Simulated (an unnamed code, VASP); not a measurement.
Given: the input of a run of VASP 6.6.1 on MnPt2.

INCAR

```
SYSTEM = MnPt2
  PREC = Accurate
  ENCUT = 520
  EDIFF = 1E-7
  ISMEAR = -1
  SIGMA = 0.05
  LREAL = .FALSE.
  LASPH = .TRUE.
  NELM = 150
  ALGO = Normal
  ISIF = 2
  LWAVE = .FALSE.
  LCHARG = .FALSE.
  ISPIN = 2
  MAGMOM = 0 0 0
  LORBIT = 11
  NUPDOWN = 0.0
  LMAXMIX = 4
  GGA = PS
  NBANDS = 28
```

KPOINTS

```
Automatic mesh
0
G
  9 9 4
  0 0 0
```

The input POSCAR:

```
MnPt2
1.0
    2.8584044518      0.0000000000      0.0000000000
   -1.4292022259      2.4754508696      0.0000000000
    0.0000000000      0.0000000000      6.5325040000
Pt Mn
2 1
Direct
    0.6666666667      0.3333333333      0.3162060000
    0.3333333333      0.6666666667      0.6837940000
    0.0000000000      0.0000000000      0.0000000000
```

Potentials or basis: VASP PAW PBE potentials, release 64 (Pt, Mn_pv).

Command:

```sh
$ cat potpaw_PBE.64/Pt/POTCAR potpaw_PBE.64/Mn_pv/POTCAR > POTCAR
$ mpirun -np 1 vasp_std > vasp.out
```

Problem. Translate it to the unnamed code. Potentials there: unnamed-code PAW.

Solution. As run (the cutoff follows the program's own potentials):

The input input.yaml:

```yaml
crystal:
  lattice:
    - [2.8584044518, 0.0, 0.0]
    - [-1.4292022259, 2.4754508696, 0.0]
    - [0.0, 0.0, 6.532504]
  atoms:
    - { symbol: Pt, position: [0.6666666667, 0.3333333333, 0.316206] }
    - { symbol: Pt, position: [0.3333333333, 0.6666666667, 0.683794] }
    - { symbol: Mn, position: [0.0, 0.0, 0.0] }
hamiltonian:
  xc: pbesol
  pseudopotentials: { kind: paw }
magnetization:
  spin_polarized: true
  initial_magnetization: 0.0
  spin_locking: { lock_magnetization: hard }
kpoints:
  mp_grid: { grid: [9, 9, 4] }
scf:
  occupations: { method: fermi_dirac, width: 0.05 }
  lower_state_search: "off"
output:
  forces: true
  stress: true
  eigenvalues: true
```

Potentials or basis: unnamed-code PAW.

Command:

```console
$ dft run input.yaml --threads 2 --pin off --max-ram 5632MiB --backend cpu --events-out ev --progress --plain --runs-dir out
```

Both were run:

|  | VASP | unnamed code | unnamed code less VASP |
| --- | --- | --- | --- |
| pressure (GPa) | -25.8 | -25.7 | +0.16 |
| traceless stress, the component that is largest in VASP (GPa) | 7.86 | 7.87 | +0.013 |
| rms of the force components (eV/Å) | 0.162 | 0.166 | +0.0034 |

VASP's potentials were made for PBE, not for PBEsol. Atom by atom the forces differ by 0.003 eV/Å (rms over components). VASP's potentials hold 33 valence electrons a cell and the unnamed code's 51, so a difference there can come from the potentials and not from the codes.

Spin-orbit coupling is off throughout.

Cost of the runs:

- unnamed code: 5.2 s of wall time on 2 threads of an Intel Xeon at 2.5 GHz (Skylake/Cascade Lake), started by `dft run input.yaml --threads 2 --pin off --max-ram 5632MiB --backend cpu --events-out ev --progress --plain --runs-dir out`.

Each time is that of a single run on a host shared with other jobs, which can slow it. A time includes anything else that the run computed. The unnamed code was a development build. These times show the scale of the cost.
